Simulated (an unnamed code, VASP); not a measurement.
## One calculation of Si2P3, two programs

INCAR

```
PREC = Accurate ; ENCUT = 600
EDIFF = 1E-6 ; ISMEAR = 0
SIGMA = 0.1 ; LREAL = False
LASPH = True ; NELM = 80
ALGO = Normal ; ISIF = 3
LWAVE = False ; LCHARG = False
GGA = PE ; IBRION = 2
NSW = 100 ; EDIFFG = -0.01
```

The input KPOINTS:

```
Automatic mesh
0
Gamma
  8 8 8
```

POSCAR

```
Si2P3
1.0
    4.4914378378      0.0000000000      0.0000000000
    0.0000000000      4.4914378378      0.0000000000
    0.0000000000      0.0000000000      4.4914378378
Si P
2 3
Direct
    0.0000000000      0.0000000000      0.0000000000
    0.5000000000      0.5000000000      0.5000000000
    0.5000000000      0.0000000000      0.0000000000
    0.0000000000      0.5000000000      0.0000000000
    0.0000000000      0.0000000000      0.5000000000
```

Input for the unnamed code:

```yaml
crystal:
  lattice:
    - [4.4914378378, 0.0, 0.0]
    - [0.0, 4.4914378378, 0.0]
    - [0.0, 0.0, 4.4914378378]
  atoms:
    - { symbol: Si, position: [0.0, 0.0, 0.0] }
    - { symbol: Si, position: [0.5, 0.5, 0.5] }
    - { symbol: P, position: [0.5, 0.0, 0.0] }
    - { symbol: P, position: [0.0, 0.5, 0.0] }
    - { symbol: P, position: [0.0, 0.0, 0.5] }
basis:
  ecutwfc: 420
kpoints:
  mp_grid: { grid: [8, 8, 8] }
hamiltonian:
  xc: pbe
scf:
  occupations: { method: gaussian, width: 0.1 }
output:
  forces: true
  stress: true
  eigenvalues: true
relax:
  adjacent_minimum: "off"
  f_tol: 0.01
  max_steps: 80
  cell: { stress_tol: 0.05 }
```

Alike in both runs: task relaxation of cell and atoms; functional PBE; k mesh 8 × 8 × 8; occupations gaussian, width 0.1 eV; no spin polarisation.

|  | VASP | unnamed code |
| --- | --- | --- |
| version | VASP 6.6.1 | unnamed code |
| potentials or method | VASP PAW PBE potentials, release 64 (Si, P) | scalar-relativistic, plane waves, PAW |
| plane-wave cutoff (eV) | 600 | 420 |
| valence electrons in the cell | 23 | 23 |

|  | VASP | unnamed code | unnamed code less VASP |
| --- | --- | --- | --- |
| gap on the k mesh at the Fermi level, each at its own relaxed structure (eV) | none | none | - |
| relaxed volume (Å³/atom) | 18.12 | 18.12 | 0.000 |
| relaxed length of the cell vector where the two differ most in proportion (Å) | 4.491 | 4.491 | 0.0000 |

A gap of «none» marks a metal or a gap that the smearing closes.

Noted on VASP's run: the relaxation stopped at its first step, so nothing moved.

Cost of the runs:

|  | unnamed code | VASP |
| --- | --- | --- |
| wall time | 7.1 s | not given |
| run on | 1 thread | 1 core |
| processor | Arm Neoverse V2 | Intel Xeon Platinum 8259CL (Skylake/Cascade Lake) |
| launch command | `dft run input.yaml --threads 1 --pin off --max-ram 2560MiB --backend cpu --events-out ev --progress --plain --runs-dir out` | `mpirun -np 1 vasp_std > vasp.out` |

Each time is that of a single run on a shared host, so it is rough. The unnamed code's time covers its whole relaxation, of 2 steps. The unnamed code was a development build. These times show the scale of the cost.
